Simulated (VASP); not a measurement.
Wanted: the native input for a VASP 6.6.1 run.

```
Task                   : electric field gradients
Functional             : r2SCAN
Potentials or basis    : VASP PAW PBE potentials, release 64 (Sn_d)
Cutoff                 : 440 eV
k mesh                 : 9 × 9 × 9
Occupations            : fermi-dirac, width 0.05 eV
Spin                   : no spin polarisation
Dipole correction      : no
Further INCAR settings : ALGO = Normal; EDIFF = 1e-08; NBANDS = 21
```

Crystal: Sn.

```xyz
2
Lattice="0.0000 3.2333 3.2333 3.2333 0.0000 3.2333 3.2333 3.2333 0.0000" Properties=species:S:1:pos:R:3 pbc="T T T"
Sn    0.0000    0.0000    0.0000
Sn    1.6167    1.6167    1.6167
```

This isn't the form of Sn at room conditions, which is tetragonal (white tin).

These files were run (other wordings do the same):

POSCAR

```
Sn
1.0
    0.0000000000      3.2333428000      3.2333428000
    3.2333428000      0.0000000000      3.2333428000
    3.2333428000      3.2333428000      0.0000000000
Sn
2
Direct
    0.0000000000      0.0000000000      0.0000000000
    0.2500000000      0.2500000000      0.2500000000
```

INCAR.step1

```
SYSTEM = Sn
ALGO = Normal ; EDIFF = 1E-5
ENCUT = 440 ; GGA = PE
GGA_COMPAT = .False. ; ISMEAR = -1
LASPH = .True. ; LCHARG = .False.
LREAL = .False. ; LWAVE = .True.
NBANDS = 21 ; NELM = 120
PREC = Accurate ; SIGMA = 0.05
```

INCAR.step2

```
SYSTEM = Sn
ALGO = Normal ; EDIFF = 1E-8
ENCUT = 440 ; GGA_COMPAT = .False.
ISIF = 2 ; ISMEAR = -1
ISTART = 1 ; LASPH = .True.
LCHARG = .False. ; LEFG = .True.
LMIXTAU = .True. ; LREAL = .False.
LWAVE = .False. ; METAGGA = R2SCAN
NBANDS = 21 ; NELM = 120
PREC = Accurate ; SIGMA = 0.05
```

KPOINTS

```
k-points
0
Gamma
  9 9 9
  0 0 0
```

Potentials or basis: VASP PAW PBE potentials, release 64 (Sn_d).

Run with:

```bash
$ cat potpaw_PBE.64/Sn_d/POTCAR > POTCAR
$ cp INCAR.step1 INCAR
$ mpirun -np 1 vasp_std > vasp.out
$ cp INCAR.step2 INCAR
$ mpirun -np 1 vasp_std > vasp.out
```

Results of the run:

```yaml
Pressure: 2.3 GPa
Band_gap_on_the_k_mesh: zero (filled and empty bands touch)
Largest_electric_field_gradient_by_atom: under 0.05 V/Å² on every atom
```

Caveat: the PAW data sets were made with another functional, which shifts forces and pressure a little; spin-orbit coupling is left out, which moves the levels of the heavy elements.

Run time: 110 s on 1 thread of Intel(R) Xeon(R) Processor (Emerald Rapids) (shared host), peak memory 0.2 GiB.
